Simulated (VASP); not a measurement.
A run of VASP 6.6.1 is set up as follows.

INCAR

```
SYSTEM = Sc2Mo
PREC = Accurate ; ENCUT = 520
EDIFF = 1E-7 ; ISMEAR = 0
SIGMA = 0.1 ; LREAL = .False.
LASPH = .True. ; NELM = 150
ALGO = Fast ; ISIF = 2
LWAVE = .False. ; LCHARG = .False.
ISPIN = 2 ; MAGMOM = 1 1 1
LORBIT = 11 ; LMAXMIX = 4
GGA = PE ; NBANDS = 29
```

KPOINTS

```
regular mesh
0
Gamma
  4 4 4
  0 0 0
```

File POSCAR:

```
Sc2Mo
1.0
    0.0000000000      3.2426781281      3.2426781281
    3.2426781281      0.0000000000      3.2426781281
    3.2426781281      3.2426781281      0.0000000000
Sc Mo
2 1
Direct
    0.2500000000      0.2500000000      0.2500000000
    0.7500000000      0.7500000000      0.7500000000
    0.5000000000      0.5000000000      0.5000000000
```

Potentials or basis: VASP PAW PBE potentials, release 64 (Sc_sv, Mo_sv).

Launch:

```bash
$ cat potpaw_PBE.64/Sc_sv/POTCAR potpaw_PBE.64/Mo_sv/POTCAR > POTCAR
$ mpirun -np 1 vasp_std > vasp.out
```

**Question.** Estimate the net moment.

**Answer.** 0.00 μB per cell.

**Question.** What does it give for the band gap on the k mesh?

**Answer.** Zero (filled and empty bands overlap).

**Question.** Estimate the pressure.

**Answer.** 0.1 GPa.

Caveat: the k points lie up to 0.42 Å⁻¹ apart.

Run time: the PBE single point behind this (3 atoms in its input) needed 30 s of wall time on one MPI rank of Intel Xeon 8481C. The host was shared with other jobs.
